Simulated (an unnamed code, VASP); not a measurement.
MnHg in VASP and in the unnamed code

INCAR

```
ALGO     = Normal         # electronic algorithm
EDIFF    = 1E-6           # SCF threshold, eV
ENCUT    = 520            # plane-wave cutoff, eV
GGA      = PE             # functional
ISIF     = 2              # what is computed and relaxed
ISMEAR   = -1             # smearing method
LASPH    = True           # aspherical terms in the spheres
LCHARG   = False          # write CHGCAR
LREAL    = False          # projectors in reciprocal space
LWAVE    = False          # write WAVECAR
NBANDS   = 20             # bands
NELM     = 100            # most SCF steps
PREC     = Accurate       # precision mode
SIGMA    = 0.05           # smearing width, eV
```

The input KPOINTS:

```
k-points
0
Gamma
  12 12 12
```

POSCAR

```
MnHg
1.0
    3.5418906304      0.0000000000      0.0000000000
    0.0000000000      3.5418906304      0.0000000000
    0.0000000000      0.0000000000      3.5688210640
Mn Hg
1 1
Direct
    0.5000000000      0.5000000000      0.5000000000
    0.0000000000      0.0000000000      0.0000000000
```

Input for the unnamed code:

```yaml
crystal:
  lattice:
    - [3.5418906304, 0.0, 0.0]
    - [0.0, 3.5418906304, 0.0]
    - [0.0, 0.0, 3.568821064]
  atoms:
    - { symbol: Mn, position: [0.5, 0.5, 0.5] }
    - { symbol: Hg, position: [0.0, 0.0, 0.0] }
kpoints:
  mp_grid: { grid: [12, 12, 12] }
scf:
  occupations: { method: fermi_dirac, width: 0.05 }
  lower_state_search: "off"
hamiltonian:
  xc: pbe
  pseudopotentials: { kind: paw }
output:
  forces: true
  stress: true
  eigenvalues: true
  write_density: true
  write_potential: true
  elf: true
  volumetric_format: npy
```

Change from the starting cell: volume scaled by 1.25, no spin polarisation, PAW files.

Alike in both runs: task single point; functional PBE; k mesh 12 × 12 × 12; occupations fermi-dirac, width 0.05 eV; no spin polarisation.

|  | VASP | unnamed code |
| --- | --- | --- |
| version | VASP 6.6.1 | unnamed code |
| potentials or method | VASP PAW PBE potentials, release 64 (Mn_pv, Hg) | PAW with the unnamed code's default frozen-core files, scalar-relativistic |
| plane-wave cutoff (eV) | 520 | 420 |
| valence electrons in the cell | 25 | 35 |

```tsv
	VASP	unnamed code	unnamed code less VASP
pressure (GPa)	-19.6	-19.9	-0.27
```

The functional is the same, so the differences come from potentials, cutoffs and numerics. VASP's potentials hold 25 valence electrons a cell and the unnamed code's 35, so a difference there can come from the potentials and not from the codes.

Spin-orbit coupling is off throughout.

Time and hardware:

|  | VASP | unnamed code |
| --- | --- | --- |
| wall time | not given | 11 s |
| run on | 1 core | 1 thread |
| processor | Intel Xeon 6975P-C (Granite Rapids) | Arm Neoverse V1 |
| launch command | `mpirun -np 1 vasp_std > vasp.out` | `dft run input.yaml --threads 1 --pin off --max-ram 3072MiB --backend cpu --events-out ev --progress --plain --runs-dir out` |

Each time is that of a single run on a shared host, so it is rough. A run may also have computed things that aren't shown. The unnamed code was a development build. These times show the scale of the cost.
